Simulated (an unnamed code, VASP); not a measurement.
# One calculation of Be2H3, two programs

```xyz
5
Lattice="2.4747 0.0000 0.0000 -1.2373 2.1431 0.0000 0.0000 0.0000 5.6859" Properties=species:S:1:pos:R:3 pbc="T T T"
Be    0.0000    1.4288    1.0942
Be    1.2373    0.7144    4.5916
H     0.0000    0.0000    0.0000
H     0.0000    1.4288    3.8775
H     1.2373    0.7144    1.8084
```

Alike in both runs: functional PBE; k mesh 18 × 18 × 8; occupations gaussian, width 0.1 eV; no spin polarisation.

The unnamed code relaxed the structure, and its values are those at the end. VASP's run is a single point on that final structure, the one shown.

|  | VASP | unnamed code |
| --- | --- | --- |
| version | VASP 6.6.1 | unnamed code |
| potentials or method | VASP PAW PBE potentials, release 64 (Be, H) | scalar-relativistic, plane waves, PAW |
| plane-wave cutoff (eV) | 520 | 420 |
| valence electrons in the cell | 7 | 7 |

```tsv
	VASP	unnamed code	unnamed code less VASP
gap on the k mesh at the Fermi level (eV)	none	none	-
pressure (GPa)	-0.1	0.0	+0.11
```

A gap of «none» marks a metal or a gap that the smearing closes.

Time and hardware:

|  | unnamed code | VASP |
| --- | --- | --- |
| wall time | 12 s | not given |
| run on | 1 thread | 1 core |
| processor | Intel Xeon 6975P-C (Granite Rapids) | virtual AMD Turin |
| launch command | `dft run input.yaml --threads 1 --pin off --max-ram 2560MiB --backend cpu --events-out ev --progress --plain --runs-dir out` | `mpirun -np 1 vasp_std > vasp.out` |

Each run was timed once on a shared host, so it is rough. The unnamed code's time covers its whole relaxation, of 5 steps. The unnamed code was a development build.
